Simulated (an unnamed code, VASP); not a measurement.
# Two plane-wave programs on Ga2AsP

Contents of INCAR:

```
SYSTEM = Ga2AsP
PREC = Accurate
ENCUT = 520
EDIFF = 1E-7
ISMEAR = 0
SIGMA = 0.01
LREAL = .False.
LASPH = .True.
NELM = 80
ALGO = Normal
ISIF = 2
LWAVE = .False.
LCHARG = .True.
GGA = PE
LELF = .True.
LVHAR = .True.
NBANDS = 26
```

KPOINTS

```
regular mesh
0
Gamma
  6 6 6
  0 0 0
```

File POSCAR:

```
Ga2AsP
1.0
    3.9313280002      0.0000000000      0.0000000000
    0.0000000000      3.9313280002      0.0000000000
    0.0000000000      0.0000000000      5.5531814483
P Ga As
1 2 1
Direct
    0.0000000000      0.0000000000      0.0000000000
    0.0000000000      0.5000000000      0.7585251818
    0.5000000000      0.0000000000      0.2414748182
    0.5000000000      0.5000000000      0.5000000000
```

Input for the unnamed code:

```yaml
crystal:
  lattice:
    - [3.9313280002, 0.0, 0.0]
    - [0.0, 3.9313280002, 0.0]
    - [0.0, 0.0, 5.5531814483]
  atoms:
    - { symbol: P, position: [0.0, 0.0, 0.0] }
    - { symbol: Ga, position: [0.0, 0.5, 0.7585251818] }
    - { symbol: As, position: [0.5, 0.5, 0.5] }
    - { symbol: Ga, position: [0.5, 0.0, 0.2414748182] }
kpoints:
  mp_grid: { grid: [6, 6, 6] }
  band_path:
    path:
      - [0.0, 0.0, 0.0]
      - [0.0, 0.5, 0.0]
      - [0.5, 0.5, 0.0]
      - [0.0, 0.0, 0.5]
      - [0.0, 0.5, 0.5]
      - [0.5, 0.5, 0.5]
    npoints: 1
hamiltonian:
  xc: pbe
scf:
  occupations: { method: fixed }
  n_extra_bands: 5
output:
  forces: true
  stress: true
  eigenvalues: true
```

Alike in both runs: task single point; functional PBE; k mesh 6 × 6 × 6; no spin polarisation.

|  | VASP | unnamed code |
| --- | --- | --- |
| version | VASP 6.6.1 | unnamed code |
| potentials or method | VASP PAW PBE potentials, release 64 (P, Ga_d, As) | plane waves, PAW |
| plane-wave cutoff (eV) | 520 | 420 |
| occupations | gaussian, width 0.01 eV | fixed |
| valence electrons in the cell | 36 | 46 |

The unnamed code gave:

```
gap on the k mesh at the Fermi level (eV) : 1.08
pressure (GPa)                            : 2.6
rms of the force components (eV/Å)        : 0.023
```

**Question.** Which values does VASP return?

**Answer.** gap on the k mesh at the Fermi level (eV): 1.08; pressure (GPa): 2.7; rms of the force components (eV/Å): 0.030.

VASP's potentials hold 36 valence electrons a cell and the unnamed code's 46, so a difference there can come from the potentials and not from the codes.

How long it took:

|  | unnamed code | VASP |
| --- | --- | --- |
| wall time | 5.4 s | not given |
| run on | 2 threads | 1 core |
| processor | Arm Neoverse V2 | Intel Xeon 6975P-C (Granite Rapids) |
| launch command | `dft run input.yaml --threads 2 --pin off --max-ram 2764MiB --backend cpu --events-out ev --progress --plain --runs-dir out` | `mpirun -np 1 vasp_std > vasp.out` |

Each run was timed once on a shared host, so it is rough. A run may also have computed things that aren't shown. The unnamed code was a development build. These times show the scale of the cost.
